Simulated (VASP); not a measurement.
# B6C (P4/mmm) in VASP: further runs

B6C is run at these levels: PBE; tasks: single point, relaxation of cell and atoms.

Everything below comes from runs of VASP 6.6.1. Logs are shortened: lines on timing, memory, paths and dates and some standing lists are left out, and cuts for length are marked.

### Step 1. The cell of the first run

Symmetry: P4/mmm, No. 123, tetragonal system. The conventional cell has a = 2.895 Å, b = 2.895 Å, c = 5.782 Å, α = 90.00°, β = 90.00°, γ = 90.00°. B (site symmetry 2mm) has 7 B at 1.70 to 2.29 Å and 2 C at 1.84 Å within 2.3 Å. Within 2.3 Å of B (site symmetry 4mm) lie 5 B at 1.70 Å. Within 2.4 Å of C (site symmetry 4/mmm) lie 8 B at 1.84 Å.

The cell was generated, and may not be a known phase.

### Step 2. Single point, PBE

File INCAR:

```
SYSTEM = B6C
PREC = Accurate ; ENCUT = 600
EDIFF = 1E-6 ; ISMEAR = 0
SIGMA = 0.1 ; LREAL = .False.
LASPH = .True. ; NELM = 120
ALGO = Normal ; ISIF = 2
LWAVE = .False. ; LCHARG = .True.
GGA = PE ; LELF = .True.
LVHAR = .True. ; NBANDS = 20
GGA_COMPAT = .False.
```

File KPOINTS:

```
Automatic mesh
0
Gamma
  6 6 4
  0 0 0
```

File POSCAR:

```
B6C
1.0
    2.8949613230      0.0000000000      0.0000000000
    0.0000000000      2.8949613230      0.0000000000
    0.0000000000      0.0000000000      5.7818959001
B C
6 1
Direct
    0.0000000000      0.5000000000      0.3023847320
    0.5000000000      0.0000000000      0.3023847320
    0.0000000000      0.5000000000      0.6976152680
    0.5000000000      0.0000000000      0.6976152680
    0.0000000000      0.0000000000      0.1471557759
    0.0000000000      0.0000000000      0.8528442241
    0.5000000000      0.5000000000      0.5000000000
```

Potentials or basis: VASP PAW PBE potentials, release 64 (B, C).

On the command line:

```console
$ cat potpaw_PBE.64/B/POTCAR potpaw_PBE.64/C/POTCAR > POTCAR
$ mpirun -np 1 vasp_std > vasp.out
```

OUTCAR:

```text
SYSTEM = B6C
   PREC = Accurate
   ENCUT = 600
   EDIFF = 1E-6
   ISMEAR = 0
   LREAL = .False.
   LASPH = .True.
   NELM = 120
   ISIF = 2
   GGA = PE

 ion  position               nearest neighbor table
   1  0.000  0.500  0.302-   5 1.70   5 1.70   7 1.84   7 1.84   2 2.05   2 2.05   2 2.05   2 2.05

   2  0.500  0.000  0.302-   5 1.70   5 1.70   7 1.84   7 1.84   1 2.05   1 2.05   1 2.05   1 2.05

   3  0.000  0.500  0.698-   6 1.70   6 1.70   7 1.84   7 1.84   4 2.05   4 2.05   4 2.05   4 2.05

   4  0.500  0.000  0.698-   6 1.70   6 1.70   7 1.84   7 1.84   3 2.05   3 2.05   3 2.05   3 2.05

   5  0.000  0.000  0.147-   6 1.70   2 1.70   1 1.70   1 1.70   2 1.70
   6  0.000  0.000  0.853-   5 1.70   4 1.70   3 1.70   3 1.70   4 1.70
   7  0.500  0.500  0.500-   1 1.84   2 1.84   3 1.84   4 1.84   2 1.84   4 1.84   1 1.84   3 1.84

  LATTYP: Found a simple tetragonal cell.
 ALAT       =     2.8949613230
 C/A-ratio  =     1.9972273392

  Lattice vectors:

 A1 = (   2.8949613230,   0.0000000000,   0.0000000000)
 A2 = (   0.0000000000,   2.8949613230,   0.0000000000)
 A3 = (   0.0000000000,   0.0000000000,   5.7818959001)

Analysis of symmetry for initial positions (statically):
=====================================================================
 Subroutine PRICEL returns:
 Original cell was already a primitive cell.

 Routine SETGRP: Setting up the symmetry group for a
 simple tetragonal supercell.

 Subroutine GETGRP returns: Found 16 space group operations
 (whereof 16 operations were pure point group operations)
 out of a pool of 16 trial point group operations.

The static configuration has the point symmetry D_4h.

Analysis of symmetry for dynamics (positions and initial velocities):
=====================================================================
 Subroutine PRICEL returns:
 Original cell was already a primitive cell.

 Routine SETGRP: Setting up the symmetry group for a
 simple tetragonal supercell.

 Subroutine GETGRP returns: Found 16 space group operations
 (whereof 16 operations were pure point group operations)
 out of a pool of 16 trial point group operations.

The dynamic configuration has the point symmetry D_4h.

 Subroutine INISYM returns: Found 16 space group operations
 (whereof 16 operations are pure point group operations),
 and found     1 'primitive' translations

----------------------------------------------------------------------------------------

                                     Primitive cell

  volume of cell :      48.4569

  direct lattice vectors                    reciprocal lattice vectors
     2.894961323  0.000000000  0.000000000     0.345427758  0.000000000  0.000000000
     0.000000000  2.894961323  0.000000000     0.000000000  0.345427758  0.000000000
     0.000000000  0.000000000  5.781895900     0.000000000  0.000000000  0.172953650

  length of vectors
     2.894961323  2.894961323  5.781895900     0.345427758  0.345427758  0.172953650

  position of ions in fractional coordinates (direct lattice)
     0.000000000  0.500000000  0.302384732
     0.500000000  0.000000000  0.302384732
     0.000000000  0.500000000  0.697615268
     0.500000000  0.000000000  0.697615268
     0.000000000  0.000000000  0.147155776
     0.000000000  0.000000000  0.852844224
     0.500000000  0.500000000  0.500000000

  ion indices of the primitive-cell ions
   primitive index   ion index
                 1           1
                 2           2
                 3           3
                 4           4
                 5           5
                 6           6
                 7           7

----------------------------------------------------------------------------------------

 KPOINTS: Automatic mesh

Automatic generation of k-mesh.
 Grid dimensions read from file:
 generate k-points for:    6    6    4

 Generating k-lattice:

  Cartesian coordinates                     Fractional coordinates (reciprocal lattice)
     0.057571293  0.000000000  0.000000000     0.166666667  0.000000000  0.000000000
     0.000000000  0.057571293  0.000000000     0.000000000  0.166666667  0.000000000
     0.000000000  0.000000000  0.043238413     0.000000000  0.000000000  0.250000000

  Length of vectors
     0.057571293  0.057571293  0.043238413

  Shift w.r.t. Gamma in fractional coordinates (k-lattice)
     0.000000000  0.000000000  0.000000000

 Subroutine IBZKPT returns following result:
 ===========================================

 Found     30 irreducible k-points:

 Following reciprocal coordinates:
            Coordinates               Weight
  0.000000  0.000000  0.000000      1.000000
  0.166667  0.000000  0.000000      4.000000
  0.333333  0.000000  0.000000      4.000000
  0.500000  0.000000  0.000000      2.000000
  0.166667  0.166667  0.000000      4.000000
  0.333333  0.166667  0.000000      8.000000
[... 16 lines left out ...]
  0.333333  0.000000  0.500000      4.000000
  0.500000  0.000000  0.500000      2.000000
 [... further k-points ...]
   k-points           NKPTS =     30   k-points in BZ     NKDIM =     30   number of bands    NBANDS=     20
   number of dos      NEDOS =    301   number of ions     NIONS =      7
   total plane-waves  NPLWV =  27648
   dimension x,y,z NGX =    24 NGY =   24 NGZ =   48
   dimension x,y,z NGXF=    48 NGYF=   48 NGZF=   96
   ions per type =               6   1
   NGX,Y,Z   is equivalent  to a cutoff of  13.78, 13.78, 13.80 a.u.
   NGXF,Y,Z  is equivalent  to a cutoff of  27.56, 27.56, 27.60 a.u.
 SYSTEM =  B6C
   PREC   = accura    normal or accurate (medium, high low for compatibility)
   ISTART =      0    job   : 0-new  1-cont  2-samecut
   ICHARG =      2    charge: 1-file 2-atom 10-const
   ISPIN  =      1    spin polarized calculation?
   LNONCOLLINEAR =      F non collinear calculations
   LSORBIT =      F    spin-orbit coupling
   LASPH  =      T    aspherical Exc in radial PAW
   ENCUT  =  600.0 eV  44.10 Ry    6.64 a.u.   5.78  5.78 11.55*2*pi/ulx,y,z
   NELM   =    120;   NELMIN=  2; NELMDL= -5     # of ELM steps
   EDIFF  = 0.1E-05   stopping-criterion for ELM
   LREAL  =      F    real-space projection
   EDIFFG = 0.1E-04   stopping-criterion for IOM
   NSW    =      0    number of steps for IOM
   IBRION =     -1    ionic relax: 0-MD 1-quasi-New 2-CG
   NFREE  =      0    steps in history (QN), initial steepest desc. (CG)
   ISIF   =      2    stress and relaxation
   ISYM   =      2    0-nonsym 1-usesym 2-fastsym
   POTIM  = 0.5000    time-step for ionic-motion
   TEBEG  =    0.0;   TEEND  =   0.0 temperature during run
   PSTRESS=    0.0 pullay stress
   NELECT =      22.0000    total number of electrons
   NUPDOWN=      -1.0000    fix difference up-down
   EMIN   =  10.00;   EMAX   =-10.00  energy-range for DOS
   EFERMI =   0.00;   METHOD = LEGACY
   ISMEAR =     0;   SIGMA  =   0.10  broadening in eV -4-tet -1-fermi 0-gaus
   EFERMI_NEDOS =   21; number of points for ismear=-14 and -15
   IALGO  =     38    algorithm
   IMIX   =      4    mixing-type and parameters
     AMIX     =   0.40;   BMIX     =  1.00
     AMIX_MAG =   1.60;   BMIX_MAG =  1.00
  volume/ion in A,a.u.               =       6.92        46.71
  Fermi-wavevector in a.u.,A,eV,Ry     =   1.258241  2.377730 21.540337  1.583170
  Thomas-Fermi vector in A             =   2.391860
   LORBIT       =      0    0 simple, 1 ext, 2 COOP (PROOUT), +10 PAW based schemes
   GGA     = PE    functional components
   LHFCALC =     F    Hartree Fock is set to
   AEXX    =    0.0000 exact exchange contribution
   IVDW    =     0    specifies the selected vdW correction
   LEPSILON=     F    determine dielectric tensor
   LRPA    =     F    only Hartree local field effects (RPA)
 non-spin polarized calculation
 Gauss-broadening in eV      SIGMA  =   0.10
  energy-cutoff  :      600.00
  volume of cell :       48.46
 maximum number of plane-waves:      1632
 NGX is ok and might be reduce to    24

 number of electron      22.0000000 magnetization

 Free energy of the ion-electron system (eV)
  ---------------------------------------------------
  ext. energy  EPLUGINS =         0.00000000
  ---------------------------------------------------
  free energy    TOTEN  =       -45.55708473 eV

  energy without entropy =      -45.55511973  energy(sigma->0) =      -45.55610223

 E-fermi :   7.9559     XC(G=0): -11.8670

 val. band max:        7.9239546329   @ k =   0.0000   0.0000   0.2500
 cond. band min:       8.0104855891   @ k =   0.0000   0.0000   0.5000
 fundamental gap:      0.0865309562
 Fermi energy:         7.9558897821

 k-point     1 :       0.0000    0.0000    0.0000
  band No.  band energies     occupation
      1     -11.3944      2.00000
      2      -6.9712      2.00000
      3      -4.3802      2.00000
      4       0.4910      2.00000
      5       0.4910      2.00000
      6       2.8390      2.00000
[... 12 lines left out ...]
     19      16.5184      0.00000
     20      16.9194      0.00000

 k-point     2 :       0.1667    0.0000    0.0000
  band No.  band energies     occupation
      1     -11.0239      2.00000
      2      -6.6152      2.00000
      3      -4.1392      2.00000
      4      -1.4102      2.00000
      5       0.8730      2.00000
      6       1.3048      2.00000
[... 12 lines left out ...]
     19      15.7519      0.00000
     20      16.2373      0.00000
[... 465 lines left out ...]
      3      -4.8362      2.00000
      4      -1.9685      2.00000
      5      -0.5092      2.00000
      6       1.3625      2.00000
[... 12 lines left out ...]
     19      15.4089      0.00000
     20      16.7376      0.00000

 k-point    24 :       0.5000    0.0000    0.5000
  band No.  band energies     occupation
      1      -8.8481      2.00000
      2      -6.5316      2.00000
      3      -4.4634      2.00000
      4      -4.2420      2.00000
      5       0.7753      2.00000
      6       1.6018      2.00000
[... 12 lines left out ...]
     19      15.6879      0.00000
     20      16.8741      0.00000

 [... further k-points ...]

------------------------ aborting loop because EDIFF is reached ----------------------------------------

  FORCE on cell =-STRESS in cart. coord.  units (eV):
  Direction    XX          YY          ZZ          XY          YZ          ZX
  --------------------------------------------------------------------------------------
  -------------------------------------------------------------------------------------
  Total        0.0601225      0.0601225     -0.0473479      0.0000000      0.0000000      0.0000000
  in kB        1.9878866      1.9878866     -1.5655077      0.0000000      0.0000000      0.0000000
  external PRESSURE =       0.8034218 kB  Pullay stress =       0.0000000 kB

 VOLUME and BASIS-vectors are now :
 -----------------------------------------------------------------------------
  energy-cutoff  :      600.00
  volume of cell :       48.46
      direct lattice vectors                 reciprocal lattice vectors
     2.894961323  0.000000000  0.000000000     0.345427758  0.000000000  0.000000000
     0.000000000  2.894961323  0.000000000     0.000000000  0.345427758  0.000000000
     0.000000000  0.000000000  5.781895900     0.000000000  0.000000000  0.172953650

 POSITION                                       TOTAL-FORCE (eV/Angst)
 -----------------------------------------------------------------------------------
      0.00000      1.44748      1.74836        -0.000000     -0.000000      0.007538
      1.44748      0.00000      1.74836         0.000000      0.000000      0.007538
      0.00000      1.44748      4.03354         0.000000     -0.000000     -0.007538
      1.44748      0.00000      4.03354        -0.000000     -0.000000     -0.007538
      0.00000      0.00000      0.85084         0.000000     -0.000000     -0.019697
      0.00000      0.00000      4.93106        -0.000000     -0.000000      0.019697
      1.44748      1.44748      2.89095        -0.000000     -0.000000     -0.000000
 -----------------------------------------------------------------------------------
    total drift:                                0.000000      0.000000     -0.000000

  FREE ENERGIE OF THE ION-ELECTRON SYSTEM (eV)
  ---------------------------------------------------
  free  energy   TOTEN  =       -45.5570847282 eV

  energy  without entropy=      -45.5551197341  energy(sigma->0) =      -45.55610223
```

It took 30 s on 1 thread of Intel Xeon 8481C, shared host; peak memory 0.18 GiB.

What came out:

| Quantity | Value |
| --- | --- |
| Free energy | -45.5571 eV |
| Pressure | 0.1 GPa |
| Largest force | 0.020 eV/Å |
| Band gap on the k mesh | zero (bands 11 and 12 overlap by 0.70 eV) |

Forces in eV/Å, atoms in the order of the input:
```
B    0.000  0.000  0.008
B    0.000  0.000  0.008
B    0.000  0.000 -0.008
B    0.000  0.000 -0.008
B    0.000  0.000 -0.020
B    0.000  0.000  0.020
C    0.000  0.000  0.000
```

Levels at points of the mesh, in eV from the Fermi level:
```csv
k point,band 8,band 9,band 10,band 11,band 12,band 13,band 14,band 15
"(0.00, 0.00, 0.00)",-4.10,-4.05,-1.03,-0.53,-0.53,1.04,2.90,2.99
"(0.50, 0.00, 0.00)",-2.98,-2.80,-2.79,-1.40,1.41,1.45,1.49,4.22
"(0.50, 0.50, 0.00)",-6.68,-6.30,-6.30,-4.16,-0.56,2.63,2.63,5.20
"(0.00, 0.00, 0.50)",-4.63,-1.75,-1.03,0.05,0.49,0.49,2.69,4.23
"(0.50, 0.00, 0.50)",-5.06,-4.90,-2.21,-2.17,1.37,1.45,3.10,4.02
"(0.50, 0.50, 0.50)",-7.89,-4.56,-4.56,-3.62,0.33,1.05,1.05,3.38
```

Caveat: the k points lie up to 0.36 Å⁻¹ apart, too coarse for converged energies and pressures of a metal.

[end of part 1 of 2]

The gap in the log of VASP goes by the Fermi energy; the results here count the filled bands.